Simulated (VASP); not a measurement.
## Tl: single point with PBE

The system is Tl.

```
Tl
1.0
    -1.98878    1.98878    1.98878
     1.98878   -1.98878    1.98878
     1.98878    1.98878   -1.98878
Tl
1
Direct
  0.00000 0.00000 0.00000
```

This isn't the form of Tl at room conditions, which is hcp.

* Program: VASP 6.6.1
* Task: single point
* Functional: PBE
* Potentials or basis: VASP PAW PBE potentials, release 64 (Tl_d)
* Cutoff: 520 eV
* k mesh: 20 × 20 × 20
* Occupations: fermi-dirac, width 0.0612256 eV
* Spin: no spin polarisation
* Dipole correction: no
* Further INCAR settings: ALGO = Normal; EDIFF = 1e-07; NBANDS = 12

- Pressure: -0.1 GPa
- Band gap on the k mesh: zero (an odd number of electrons rules out a gap without spin polarisation)

Levels at points of the mesh, in eV from the Fermi level:
```tsv
k point	band 3	band 4	band 5	band 6	band 7	band 8	band 9	band 10
(0.00, 0.00, 0.00)	-11.57	-11.23	-11.23	-9.44	9.84	9.84	9.84	12.09
(0.50, 0.00, 0.00)	-11.25	-11.23	-11.00	-5.09	-2.38	5.42	6.82	9.37
(0.50, 0.50, 0.50)	-11.06	-11.06	-11.06	-2.12	1.43	1.43	1.43	6.20
```

It took 56 s on 1 thread of Intel(R) Xeon(R) Platinum 8259CL CPU @ 2.50GHz (Skylake/Cascade Lake) (shared host), peak memory 0.23 GiB.

Caveat: spin-orbit coupling is left out, which moves the levels of the heavy elements.
